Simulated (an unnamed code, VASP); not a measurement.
One calculation of SnO, two programs

The input INCAR:

```
  PREC = Accurate
  ENCUT = 520
  EDIFF = 1E-6
  ISMEAR = 0
  SIGMA = 0.15
  LREAL = F
  LASPH = T
  NELM = 80
  ALGO = Normal
  ISIF = 2
  LWAVE = F
  LCHARG = F
  NBANDS = 28
```

File KPOINTS:

```
regular mesh
0
Gamma
  10 10 8
```

The input POSCAR:

```
SnO
1.0
    3.7093000000      0.0000000000      0.0000000000
    0.0000000000      3.7093000000      0.0000000000
    0.0000000000      0.0000000000      4.7726000000
Sn O
2 2
Direct
    0.0000000000      0.5000000000      0.2455950842
    0.5000000000      0.0000000000      0.7544049158
    0.0000000000      0.0000000000      0.0000000000
    0.5000000000      0.5000000000      0.0000000000
```

Input for the unnamed code:

```yaml
crystal:
  lattice:
    - [3.7093, 0.0, 0.0]
    - [0.0, 3.7093, 0.0]
    - [0.0, 0.0, 4.7726]
  atoms:
    - { symbol: Sn, position: [0.0, 0.5, 0.2455950842] }
    - { symbol: Sn, position: [0.5, 0.0, 0.7544049158] }
    - { symbol: O, position: [0.0, 0.0, 0.0] }
    - { symbol: O, position: [0.5, 0.5, 0.0] }
basis:
  ecutwfc: 520.0
kpoints:
  mp_grid: { grid: [10, 10, 8] }
hamiltonian:
  xc: lda
  pseudopotentials: { kind: paw, paw: { folder: soft_1 } }
scf:
  occupations: { method: gaussian, width: 0.15 }
output:
  forces: true
  stress: true
  eigenvalues: true
```

Alike in both runs: task single point; functional LDA; k mesh 10 × 10 × 8; occupations gaussian, width 0.15 eV; no spin polarisation.

```csv
,VASP,unnamed code
version,VASP 6.6.1,unnamed code
potentials or method,"VASP PAW LDA potentials, release 64 (Sn_d, O), cutoff 520 eV","scalar-relativistic, plane waves, PAW"
valence electrons in the cell,40,40
```

```tsv
	VASP	unnamed code	unnamed code less VASP
gap on the k mesh at the Fermi level (eV)	none	none	-
pressure (GPa)	1.7	1.2	-0.54
traceless stress, the component that is largest in VASP (GPa)	-2.36	-2.38	-0.011
rms of the force components (eV/Å)	0.016	0.044	+0.0282
```

LDA's correlation is that of Perdew and Zunger in VASP and of Perdew and Wang (1992) in the unnamed code. Atom by atom the forces differ by 0.061 eV/Å (rms over components). A gap of «none» marks a metal or a gap that the smearing closes.

How long it took:

|  | unnamed code | VASP |
| --- | --- | --- |
| wall time | 14 s | not given |
| run on | 1 thread | 1 core |
| processor | AMD EPYC 7R43 (Zen 3) | AMD EPYC 9R45 (Zen 5) |
| launch command | `dft run input.yaml --threads 1 --pin off --max-ram 2048MiB --backend cpu --events-out ev --progress --plain --runs-dir out` | `mpirun -np 1 vasp_std > vasp.out` |

Each run was timed once on a host shared with other jobs, which can slow it. A run may also have computed things that aren't shown. The unnamed code was a development build.
